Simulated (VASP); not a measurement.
# K3CO (Pm-3m) in VASP: further runs, part 2 of 2

VASP 6.6.1.

### 4 Relaxation of cell and atoms, PBE

INCAR

```
  PREC = Accurate
  ENCUT = 600
  EDIFF = 1E-6
  ISMEAR = 0
  SIGMA = 0.1
  LREAL = F
  LASPH = T
  NELM = 60
  ALGO = Normal
  ISIF = 3
  LWAVE = F
  LCHARG = F
  GGA = PE
  IBRION = 2
  NSW = 50
  EDIFFG = -0.05
```

KPOINTS

```
regular mesh
0
Gamma
  5 5 5
```

POSCAR

```
K3CO
1.0
    5.2310620000      0.0000000000      0.0000000000
    0.0000000000      5.2310620000      0.0000000000
    0.0000000000      0.0000000000      5.2310620000
K C O
3 1 1
Direct
    0.0000000000      0.0000000000      0.5000000000
    0.0000000000      0.5000000000      0.0000000000
    0.5000000000      0.0000000000      0.0000000000
    0.5000000000      0.5000000000      0.5000000000
    0.0000000000      0.0000000000      0.0000000000
```

Potentials or basis: VASP PAW PBE potentials, release 64 (K_sv, C, O).

Launch:

```sh
$ cat potpaw_PBE.64/K_sv/POTCAR potpaw_PBE.64/C/POTCAR potpaw_PBE.64/O/POTCAR > POTCAR
$ mpirun -np 1 vasp_std > vasp.out
```

OUTCAR:

```text
PREC = Accurate
   ENCUT = 600
   EDIFF = 1E-6
   ISMEAR = 0
   LREAL = F
   LASPH = T
   NELM = 60
   ISIF = 3
   GGA = PE
   IBRION = 2
   NSW = 50
   EDIFFG = -0.05

 ion  position               nearest neighbor table
   1  0.000  0.000  0.500-   5 2.62   5 2.62   2 3.70   2 3.70   3 3.70   3 3.70   2 3.70   2 3.70
                             3 3.70   3 3.70
   2  0.000  0.500  0.000-   5 2.62   5 2.62   1 3.70   1 3.70   1 3.70   3 3.70   3 3.70   1 3.70
                             3 3.70   3 3.70
   3  0.500  0.000  0.000-   5 2.62   5 2.62   1 3.70   1 3.70   2 3.70   1 3.70   2 3.70   2 3.70
                             1 3.70   2 3.70
   4  0.500  0.500  0.500-
   5  0.000  0.000  0.000-   1 2.62   2 2.62   3 2.62   1 2.62   2 2.62   3 2.62

  LATTYP: Found a simple cubic cell.
 ALAT       =     5.2310620000

  Lattice vectors:

 A1 = (   5.2310620000,   0.0000000000,   0.0000000000)
 A2 = (   0.0000000000,   5.2310620000,   0.0000000000)
 A3 = (   0.0000000000,   0.0000000000,   5.2310620000)

Analysis of symmetry for initial positions (statically):
=====================================================================
[... 217 lines left out ...]
 cond. band min:      -0.3462309077   @ k =   0.4000   0.2000   0.2000
 fundamental gap:      0.0762368339
 Fermi energy:        -0.3702604193

 k-point     1 :       0.0000    0.0000    0.0000
  band No.  band energies     occupation
      1     -29.9396      2.00000
      2     -29.8477      2.00000
      3     -29.8477      2.00000
      4     -15.1211      2.00000
      5     -13.6616      2.00000
      6     -13.6616      2.00000
[... 239 lines left out ...]
     21       4.3966      0.00000
     22       4.7167      0.00000

------------------------ aborting loop because EDIFF is reached ----------------------------------------

  FORCE on cell =-STRESS in cart. coord.  units (eV):
  Direction    XX          YY          ZZ          XY          YZ          ZX
  --------------------------------------------------------------------------------------
  -------------------------------------------------------------------------------------
  Total       -0.2495255     -0.2495255     -0.2495255      0.0000000     -0.0000000      0.0000000
  in kB       -2.8188784     -2.8188784     -2.8188784      0.0000000     -0.0000000      0.0000000
  external PRESSURE =      -2.8188784 kB  Pullay stress =       0.0000000 kB

 VOLUME and BASIS-vectors are now :
 -----------------------------------------------------------------------------
  energy-cutoff  :      600.00
  volume of cell :      141.82
      direct lattice vectors                 reciprocal lattice vectors
     5.214944776  0.000000000 -0.000000000     0.191756585 -0.000000000  0.000000000
     0.000000000  5.214944776  0.000000000    -0.000000000  0.191756585 -0.000000000
    -0.000000000  0.000000000  5.214944776     0.000000000 -0.000000000  0.191756585

 POSITION                                       TOTAL-FORCE (eV/Angst)
 -----------------------------------------------------------------------------------
     -0.00000      0.00000      2.60747        -0.000000      0.000000      0.000000
      0.00000      2.60747      0.00000         0.000000     -0.000000      0.000000
      2.60747      0.00000     -0.00000        -0.000000     -0.000000      0.000000
      2.60747      2.60747      2.60747         0.000000      0.000000      0.000000
      0.00000      0.00000      0.00000        -0.000000     -0.000000      0.000000
 -----------------------------------------------------------------------------------
    total drift:                                0.000000      0.000000     -0.000000

  FREE ENERGIE OF THE ION-ELECTRON SYSTEM (eV)
  ---------------------------------------------------
  free  energy   TOTEN  =       -14.3716757436 eV

  energy  without entropy=      -14.2985472023  energy(sigma->0) =      -14.33511147

 reached required accuracy - stopping structural energy minimisation
```

It took 78 s on 1 thread of Intel Xeon 8481C, shared host; peak memory 0.28 GiB.

What came out:

| Item | Value |
| --- | --- |
| Free energy | -14.3717 eV |
| Relaxed volume | 28.36 Å³/atom |
| Relaxed cell | a = 5.215 Å, b = 5.215 Å, c = 5.215 Å, α = 90.00°, β = 90.00°, γ = 90.00° |
| Space group after relaxing (to 0.1 Å) | Pm-3m (No. 221) |
| Energy gained by relaxing | 0.4 meV/atom |
| Ionic steps | 2 |
| Pressure after relaxing | -0.3 GPa |
| Band gap on the k mesh | zero (an odd number of electrons rules out a gap without spin polarisation) |

Step by step:
| step | energy change (eV) | largest force (eV/Å) | pressure (GPa) | volume (Å³) |
| --- | --- | --- | --- | --- |
| 1 | 0.0000 | 0.0000 | -0.36 | 143.14 |
| 2 | -0.0022 | 0.0000 | -0.28 | 141.82 |

Final structure:
```
CELL_PARAMETERS angstrom
5.21494 0.00000 0.00000
0.00000 5.21494 0.00000
0.00000 0.00000 5.21494
ATOMIC_POSITIONS crystal
K 0.00000 0.00000 0.50000
K 0.00000 0.50000 0.00000
K 0.50000 0.00000 0.00000
C 0.50000 0.50000 0.50000
O 0.00000 0.00000 0.00000
```

Levels at points of the mesh, in eV from the Fermi level:
| k point | band 14 | band 15 | band 16 | band 17 | band 18 | band 19 | band 20 | band 21 | band 22 |
| --- | --- | --- | --- | --- | --- | --- | --- | --- | --- |
| (0.00, 0.00, 0.00) | -8.04 | -0.11 | -0.11 | -0.11 | 0.32 | 0.32 | 0.32 | 1.99 | 3.88 |

### 5 Single point, PBE

This run uses another cell than the first one, of 20.88 Å³/atom.

INCAR

```
SYSTEM = K3CO
PREC = Accurate ; ENCUT = 520
EDIFF = 1E-7 ; ISMEAR = 0
SIGMA = 0.1 ; LREAL = .FALSE.
LASPH = .TRUE. ; NELM = 60
ALGO = Normal ; ISIF = 2
LWAVE = .FALSE. ; LCHARG = .FALSE.
GGA = PE ; NBANDS = 26
```

KPOINTS

```
regular mesh
0
G
  5 5 5
  0 0 0
```

POSCAR, as its differences from that of step 4:

```diff
@@ -2,5 +2,5 @@
 1.0
-    5.2310620000      0.0000000000      0.0000000000
-    0.0000000000      5.2310620000      0.0000000000
-    0.0000000000      0.0000000000      5.2310620000
+    4.7090547562      0.0000000000      0.0000000000
+    0.0000000000      4.7090547562      0.0000000000
+    0.0000000000      0.0000000000      4.7090547562
 K C O
```

Potentials or basis: VASP PAW PBE potentials, release 64 (K_sv, C, O).

Launch:

```sh
$ cat potpaw_PBE.64/K_sv/POTCAR potpaw_PBE.64/C/POTCAR potpaw_PBE.64/O/POTCAR > POTCAR
$ mpirun -np 1 vasp_std > vasp.out
```

OUTCAR:

```text
SYSTEM = K3CO
   PREC = Accurate
   ENCUT = 520
   EDIFF = 1E-7
   ISMEAR = 0
   LREAL = .FALSE.
   LASPH = .TRUE.
   NELM = 60
   ISIF = 2
   GGA = PE

 ion  position               nearest neighbor table
   1  0.000  0.000  0.500-   5 2.35   5 2.35   2 3.33   2 3.33   3 3.33   3 3.33   2 3.33   2 3.33
                             3 3.33   3 3.33
   2  0.000  0.500  0.000-   5 2.35   5 2.35   1 3.33   1 3.33   1 3.33   3 3.33   3 3.33   1 3.33
                             3 3.33   3 3.33
   3  0.500  0.000  0.000-   5 2.35   5 2.35   1 3.33   1 3.33   2 3.33   1 3.33   2 3.33   2 3.33
                             1 3.33   2 3.33
   4  0.500  0.500  0.500-
[... 480 lines left out ...]
  Total        6.7535775      6.7535775      6.7535775      0.0000000      0.0000000     -0.0000000
  in kB      103.6199195    103.6199195    103.6199195      0.0000000      0.0000000     -0.0000000
  external PRESSURE =     103.6199195 kB  Pullay stress =       0.0000000 kB

 VOLUME and BASIS-vectors are now :
 -----------------------------------------------------------------------------
  energy-cutoff  :      520.00
  volume of cell :      104.42
      direct lattice vectors                 reciprocal lattice vectors
     4.709054756  0.000000000  0.000000000     0.212356843  0.000000000  0.000000000
     0.000000000  4.709054756  0.000000000     0.000000000  0.212356843  0.000000000
     0.000000000  0.000000000  4.709054756     0.000000000  0.000000000  0.212356843

 POSITION                                       TOTAL-FORCE (eV/Angst)
 -----------------------------------------------------------------------------------
      0.00000      0.00000      2.35453         0.000000      0.000000      0.000000
      0.00000      2.35453      0.00000         0.000000      0.000000      0.000000
      2.35453      0.00000      0.00000         0.000000      0.000000      0.000000
      2.35453      2.35453      2.35453         0.000000      0.000000      0.000000
      0.00000      0.00000      0.00000         0.000000      0.000000      0.000000
 -----------------------------------------------------------------------------------
    total drift:                                0.000000      0.000000     -0.000000

  FREE ENERGIE OF THE ION-ELECTRON SYSTEM (eV)
  ---------------------------------------------------
  free  energy   TOTEN  =       -13.4538250385 eV

  energy  without entropy=      -13.3814479365  energy(sigma->0) =      -13.41763649
```

OSZICAR:

```text
N       E                     dE             d eps       ncg     rms          rms(c)
DAV:   1     0.276879830196E+03    0.27688E+03   -0.17427E+04   520   0.130E+03
DAV:   2     0.876151950003E+00   -0.27600E+03   -0.26880E+03   616   0.375E+02
DAV:   3    -0.192335349329E+02   -0.20110E+02   -0.19965E+02   808   0.831E+01
[... 32 lines left out ...]
DAV:  36    -0.134538249790E+02    0.20651E-06   -0.27833E-07   266   0.149E-03    0.225E-03
DAV:  37    -0.134538251059E+02   -0.12690E-06   -0.18451E-07   266   0.117E-03    0.680E-03
DAV:  38    -0.134538249825E+02    0.12340E-06   -0.21523E-07   266   0.119E-03    0.256E-03
DAV:  39    -0.134538251279E+02   -0.14541E-06   -0.23677E-07   266   0.127E-03    0.743E-03
DAV:  40    -0.134538250385E+02    0.89475E-07   -0.37753E-07   266   0.153E-03
   1 F= -.13453825E+02 E0= -.13417636E+02  d E =-.723771E-01
```

It took 32 s on 1 thread of Intel Xeon 8481C, shared host; peak memory 0.21 GiB.

What came out:

| Quantity | Value |
| --- | --- |
| Free energy | -13.4538 eV |
| Pressure | 10.4 GPa |
| Band gap on the k mesh | zero (an odd number of electrons rules out a gap without spin polarisation) |

Caveat: the cell stands under pressure.

### 6 Single point, PBE

This run uses another cell than the first one, of 15.22 Å³/atom.

INCAR

```
  PREC = Accurate
  ENCUT = 520
  EDIFF = 1E-7
  ISMEAR = 0
  SIGMA = 0.1
  LREAL = F
  LASPH = T
  NELM = 100
  ALGO = Normal
  ISIF = 2
  LWAVE = F
  LCHARG = T
  GGA = PE
  LELF = T
  LVHAR = T
  NBANDS = 26
```

KPOINTS

```
regular mesh
0
Gamma
  5 5 5
```

POSCAR, as its differences from that of step 5:

```diff
@@ -2,5 +2,5 @@
 1.0
-    4.7090547562      0.0000000000      0.0000000000
-    0.0000000000      4.7090547562      0.0000000000
-    0.0000000000      0.0000000000      4.7090547562
+    4.2375760012      0.0000000000      0.0000000000
+    0.0000000000      4.2375760012      0.0000000000
+    0.0000000000      0.0000000000      4.2375760012
 K C O
```

Potentials or basis: VASP PAW PBE potentials, release 64 (K_sv, C, O).

Launch:

```sh
$ cat potpaw_PBE.64/K_sv/POTCAR potpaw_PBE.64/C/POTCAR potpaw_PBE.64/O/POTCAR > POTCAR
$ mpirun -np 1 vasp_std > vasp.out
```

It took 39 s on 1 thread of Intel Xeon 8481C, shared host; peak memory 0.18 GiB.

The run converged. Its results:

* Free energy: -9.4598 eV
* Pressure: 41.4 GPa
* Band gap on the k mesh: zero (an odd number of electrons rules out a gap without spin polarisation)

Levels at points of the mesh, in eV from the Fermi level:
```
           k point  band 15  band 16  band 17  band 18  band 19  band 20  band 21  band 22
(0.00, 0.00, 0.00)     0.19     0.19     0.19     0.63     0.63     0.63     3.89     3.89
```

Caveat: the cell stands under pressure.

### 7 Summary

```tsv
task	cell	cutoff (eV)	gap on the mesh (eV)	pressure (GPa)
relaxation of cell and atoms	relaxed to 20 GPa from a = 5.231 Å, 5 atoms	600	none	20.0
relaxation of cell and atoms	relaxed to 30 GPa from a = 5.231 Å, 5 atoms	600	none	29.6
relaxation of cell and atoms	relaxed from a = 5.231 Å, 5 atoms	600	none	-0.3
single point	a = 4.709 Å, 5 atoms	520	none	10.4
single point	a = 4.238 Å, 5 atoms	520	none	41.4
```

Alike in all rows: level PBE; potentials or basis VASP PAW PBE potentials, release 64 (K_sv, C, O); no spin polarisation; k mesh 5 × 5 × 5; smearing gaussian 0.1 eV.

Caveats: the cell is relaxed towards a set pressure, so the run minimises the enthalpy, not the energy (at least some runs); the volume moved by over 15 % at a fixed basis, so the end points are rough (at least some runs); the cell stands under pressure (at least some runs).

Absolute energies hang on the potentials; compare differences alone.

The gap in the log of VASP goes by the Fermi energy; the results here count the filled bands.